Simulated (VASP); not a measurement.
Write the native input for VASP 6.6.1 that does the following.

```
Task                   : single point
Functional             : LDA
Potentials or basis    : VASP PAW LDA potentials, release 64 (Zn, O)
Cutoff                 : 520 eV
k mesh                 : 12 × 12 × 1
Occupations            : gaussian, width 0.02 eV
Spin                   : no spin polarisation
Dipole correction      : yes
Further INCAR settings : ALGO = Normal; EDIFF = 1e-06; NBANDS = 16; NELMDL = -8
```

The structure of ZnO lies in POSCAR:

```
ZnO
1.0
    3.0780000000      0.0000000000      0.0000000000
   -1.5390000000      2.6656261928      0.0000000000
    0.0000000000      0.0000000000     28.0000000000
Zn O
1 1
Direct
    0.3333333333      0.6666666667      0.5153035714
    0.6666666667      0.3333333333      0.4846964286
```

One way to write it, as run:

INCAR

```
SYSTEM = ZnO
ALGO = Normal
DIPOL = 0.5 0.5 0.500
EDIFF = 1E-6
ENCUT = 520
GGA_COMPAT = .False.
IDIPOL = 3
ISIF = 2
ISMEAR = 0
LASPH = .True.
LCHARG = .True.
LDIPOL = .True.
LELF = .True.
LREAL = .False.
LVACPOTAV = .True.
LVHAR = .True.
LWAVE = .False.
NBANDS = 16
NELM = 120
NELMDL = -8
PREC = Accurate
SIGMA = 0.02
```

KPOINTS

```
k-points
0
Gamma
  12 12 1
  0 0 0
```

Potentials or basis: VASP PAW LDA potentials, release 64 (Zn, O).

Run with:

```bash
$ cat potpaw_LDA.64/Zn/POTCAR potpaw_LDA.64/O/POTCAR > POTCAR
$ mpirun -np 1 vasp_std > vasp.out
```

It gave:

The largest force is 3.473 eV/Å and the band gap on the k mesh is 0.39 eV.

Caveat: semilocal functionals underestimate gaps, and a narrow one can read as zero.

Wall time 90 s on 1 thread of Intel Xeon 8481C (shared host), peak memory 0.3 GiB.
